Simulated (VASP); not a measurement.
# SmTa3Cl2 in VASP: a series of runs, part 2 of 2

VASP 6.6.1. The steps go on from the part before.

### Step 4. Relaxation of shape and atoms at fixed volume, PBE (21.25 Å³/atom)

This run uses another cell than the first one, of 21.25 Å³/atom.

The input, INCAR:

```
  PREC = Accurate
  ENCUT = 500
  EDIFF = 1E-7
  ISMEAR = 0
  SIGMA = 0.1
  LREAL = False
  LASPH = True
  NELM = 200
  ALGO = Normal
  ISIF = 4
  LWAVE = False
  LCHARG = False
  GGA = PE
  IBRION = 2
  NSW = 50
  EDIFFG = -0.01
  GGA_COMPAT = False
  NELMIN = 4
  LMAXMIX = 6
```

The input, KPOINTS:

```
regular mesh
0
Gamma
  6 6 6
```

The input, POSCAR:

```
SmTa3Cl2
1.0
    4.7777324892      0.0000000000      0.0000000000
   -2.3888662446      4.1376377081      0.0000000000
    0.0000000000      0.0000000000      6.4508467974
Sm Ta Cl
1 3 2
Direct
    0.6666666667      0.3333333333      0.9533968498
    0.0000000000      0.0000000000      0.5736008834
    0.3333333333      0.6666666667      0.4605063763
    0.6666666667      0.3333333333      0.4834048242
    0.0000000000      0.0000000000      0.9463585569
    0.3333333333      0.6666666667      0.0827325096
```

Potentials or basis: VASP PAW PBE potentials, release 64 (Sm_3, Ta_pv, Cl), 4f in core.

On the command line:

```console
$ cat potpaw_PBE.64/Sm_3/POTCAR potpaw_PBE.64/Ta_pv/POTCAR potpaw_PBE.64/Cl/POTCAR > POTCAR
$ mpirun -np 1 vasp_std > vasp.out
```

OUTCAR:

```text
PREC = Accurate
   ENCUT = 500
   EDIFF = 1E-7
   ISMEAR = 0
   LREAL = False
   LASPH = True
   NELM = 200
   ISIF = 4
   GGA = PE
   IBRION = 2
   NSW = 50
   EDIFFG = -0.01
   NELMIN = 4

 ion  position               nearest neighbor table
   1  0.667  0.333  0.953-   5 2.76   5 2.76   5 2.76   6 2.88   6 2.88   6 2.88   4 3.03   4 3.42
                             2 3.69   2 3.69   2 3.69
   2  0.000  0.000  0.574-   5 2.40   4 2.82   4 2.82   4 2.82   3 2.85   3 2.85   3 2.85   1 3.69
                             1 3.69   1 3.69
   3  0.333  0.667  0.461-   6 2.44   4 2.76   4 2.76   4 2.76   2 2.85   2 2.85   2 2.85
   4  0.667  0.333  0.483-   3 2.76   3 2.76   3 2.76   2 2.82   2 2.82   2 2.82   1 3.03   1 3.42

   5  0.000  0.000  0.946-   2 2.40   1 2.76   1 2.76   1 2.76
   6  0.333  0.667  0.083-   3 2.44   1 2.88   1 2.88   1 2.88

  LATTYP: Found a hexagonal cell.
 ALAT       =     4.7777324892
 C/A-ratio  =     1.3501900351

  Lattice vectors:

 A1 = (   4.7777324892,   0.0000000000,   0.0000000000)
 A2 = (  -2.3888662446,   4.1376377081,   0.0000000000)
 A3 = (   0.0000000000,   0.0000000000,   6.4508467974)

Analysis of symmetry for initial positions (statically):
=====================================================================
 Subroutine PRICEL returns:
 Original cell was already a primitive cell.

 Routine SETGRP: Setting up the symmetry group for a
 hexagonal supercell.

 Subroutine GETGRP returns: Found  6 space group operations
 (whereof  6 operations were pure point group operations)
 out of a pool of 24 trial point group operations.

The static configuration has the point symmetry C_3v.

Analysis of symmetry for dynamics (positions and initial velocities):
[... 159 lines left out ...]
--------------------------------------- Ionic step        1  -------------------------------------------

 number of electron      58.0000001 magnetization

 Free energy of the ion-electron system (eV)
  ---------------------------------------------------
  ext. energy  EPLUGINS =         0.00000000
  ---------------------------------------------------
  free energy    TOTEN  =       -45.03983702 eV

  energy without entropy =      -45.01877110  energy(sigma->0) =      -45.02930406

------------------------ aborting loop because EDIFF is reached ----------------------------------------

  FORCE on cell =-STRESS in cart. coord.  units (eV):
  Direction    XX          YY          ZZ          XY          YZ          ZX
  --------------------------------------------------------------------------------------
  -------------------------------------------------------------------------------------
  Total        4.8281653      4.8281653      3.7959908      0.0000000     -0.0000000     -0.0000000
  in kB       60.6599007     60.6599007     47.6919103      0.0000000     -0.0000000     -0.0000000
  external PRESSURE =      56.3372373 kB  Pullay stress =       0.0000000 kB
[... 101 lines left out ...]
  FREE ENERGIE OF THE ION-ELECTRON SYSTEM (eV)
  ---------------------------------------------------
  free  energy   TOTEN  =       -45.0524440444 eV

  energy  without entropy=      -45.0300235074  energy(sigma->0) =      -45.04123378

[... ionic steps 4 to 11 ...]

--------------------------------------- Ionic step       12  -------------------------------------------

 number of electron      58.0000004 magnetization

------------------------ aborting loop because EDIFF is reached ----------------------------------------
[... 75 lines left out ...]
--------------------------------------- Ionic step       14  -------------------------------------------

 number of electron      58.0000005 magnetization

 Free energy of the ion-electron system (eV)
  ---------------------------------------------------
  ext. energy  EPLUGINS =         0.00000000
  ---------------------------------------------------
  free energy    TOTEN  =       -45.05778730 eV

  energy without entropy =      -45.03365170  energy(sigma->0) =      -45.04571950

 E-fermi :   5.1096     XC(G=0): -10.9444

 val. band max:        5.1080372437   @ k =   0.3333   0.3333   0.5000
 cond. band min:       5.1179757296   @ k =   0.0000   0.1667   0.1667
 fundamental gap:      0.0099384859
 Fermi energy:         5.1096080887

 k-point     1 :       0.0000    0.0000    0.0000
  band No.  band energies     occupation
      1     -36.3986      2.00000
      2     -29.3170      2.00000
      3     -29.2560      2.00000
      4     -29.1746      2.00000
      5     -29.1746      2.00000
      6     -29.0900      2.00000
[... 877 lines left out ...]
     33       7.1656      0.00000
     34       7.3931      0.00000

 [... further k-points ...]

------------------------ aborting loop because EDIFF is reached ----------------------------------------

  FORCE on cell =-STRESS in cart. coord.  units (eV):
  Direction    XX          YY          ZZ          XY          YZ          ZX
  --------------------------------------------------------------------------------------
  -------------------------------------------------------------------------------------
  Total        3.3540415      3.3540415      3.3885270      0.0000000      0.0000000     -0.0000000
  in kB       42.1393660     42.1393660     42.5726339      0.0000000      0.0000000     -0.0000000
  external PRESSURE =      42.2837886 kB  Pullay stress =       0.0000000 kB
[... 21 lines left out ...]
  FREE ENERGIE OF THE ION-ELECTRON SYSTEM (eV)
  ---------------------------------------------------
  free  energy   TOTEN  =       -45.0577873043 eV

  energy  without entropy=      -45.0336516995  energy(sigma->0) =      -45.04571950

 reached required accuracy - stopping structural energy minimisation
```

Wall time 12 min (1 thread of Intel Xeon Platinum 8488C (Sapphire Rapids), shared host); peak memory 0.33 GiB.

Results:

* Free energy: -45.0578 eV
* Energy gained by relaxing: 3.0 meV/atom
* Ionic steps: 14
* Pressure after relaxing: 4.2 GPa
* Largest force after relaxing: 0.004 eV/Å
* Band gap on the k mesh: zero (bands 29 and 30 overlap by 0.93 eV)

Forces in eV/Å, atoms in the order of the input:
```
Sm   0.000  0.000  0.004
Ta   0.000  0.000  0.001
Ta   0.000  0.000 -0.004
Ta   0.000  0.000  0.003
Cl   0.000  0.000 -0.004
Cl   0.000  0.000  0.000
```

Step by step:
| step | energy change (eV) | largest force (eV/Å) | pressure (GPa) | volume (Å³) |
| --- | --- | --- | --- | --- |
| 1 | 0.0000 | 0.1857 | 5.63 | 127.52 |
| 2 | -0.0080 | 0.1649 | 5.24 | 127.52 |
| 3 | -0.0126 | 0.1954 | 4.63 | 127.52 |
| 4 | -0.0137 | 0.1561 | 4.34 | 127.52 |
| 5 | -0.0148 | 0.0791 | 4.46 | 127.52 |
| 6 | -0.0156 | 0.0585 | 4.45 | 127.52 |
| 7 | -0.0164 | 0.0866 | 4.43 | 127.52 |
| 8 | -0.0170 | 0.0652 | 4.40 | 127.52 |
| 9 | -0.0175 | 0.0454 | 4.34 | 127.52 |
| 10 | -0.0176 | 0.0421 | 4.32 | 127.52 |
| 11 | -0.0176 | 0.0309 | 4.32 | 127.52 |
| 12 | -0.0178 | 0.0191 | 4.28 | 127.52 |
| 13 | -0.0179 | 0.0264 | 4.24 | 127.52 |
| 14 | -0.0180 | 0.0044 | 4.23 | 127.52 |

Final structure:
```xyz
6
Lattice="4.8217 0.0000 0.0000 -2.4109 4.1757 0.0000 0.0000 0.0000 6.3336" Properties=species:S:1:pos:R:3 pbc="T T T"
Sm    2.4109    1.3919    6.0918
Ta    0.0000    0.0000    3.6053
Ta    0.0000    2.7838    2.9077
Ta    2.4109    1.3919    3.0695
Cl    0.0000    0.0000    6.0259
Cl    0.0000    2.7838    0.4675
```

Levels at points of the mesh, in eV from the Fermi level:
```tsv
k point	band 27	band 28	band 29	band 30	band 31	band 32
(0.00, 0.00, 0.00)	-1.02	-0.31	0.25	0.25	0.91	0.91
(0.50, 0.00, 0.00)	-0.93	-0.85	-0.62	-0.56	1.74	1.80
(0.00, 0.00, 0.50)	-0.99	0.37	0.37	0.64	0.64	0.66
(0.50, 0.00, 0.50)	-0.92	-0.79	-0.60	0.62	0.75	1.71
```

Caveat: spin-orbit coupling is left out, which moves the levels of the heavy elements; the 4f electrons are frozen in the core, so they carry no moment and show no levels; the run has no spin polarisation. Spin polarisation is off, so any magnetic state and its effect on volume and gap are missing.

### Step 5. Summary

| task | cell | k mesh | smearing | gap on the mesh (eV) | pressure (GPa) |
| --- | --- | --- | --- | --- | --- |
| relaxation of shape and atoms at fixed volume | relaxed from a = 4.788, b = 4.788, c = 6.629 Å, angles 90.0, 90.0, 120.0°, 6 atoms, atomic positions A | 6 × 6 × 6 | gaussian 0.1 eV | none | 1.9 |
| single point | a = 4.836, b = 4.836, c = 6.700 Å, angles 90.0, 90.0, 120.0°, 6 atoms, atomic positions B | 6 × 6 × 4 | gaussian 0.2 eV | none | 0.1 |
| relaxation of shape and atoms at fixed volume | relaxed from a = 4.778, b = 4.778, c = 6.451 Å, angles 90.0, 90.0, 120.0°, 6 atoms, atomic positions C | 6 × 6 × 6 | gaussian 0.1 eV | none | 4.2 |

Alike in all rows: level PBE; potentials or basis VASP PAW PBE potentials, release 64 (Sm_3, Ta_pv, Cl), 4f in core; no spin polarisation; cutoff (eV) 500.

Caveats: spin-orbit coupling is left out, which moves the levels of the heavy elements; the 4f electrons are frozen in the core, so they carry no moment and show no levels; the run has no spin polarisation.

Total energies depend on the potentials used, so only differences within one code and one set of settings carry meaning.
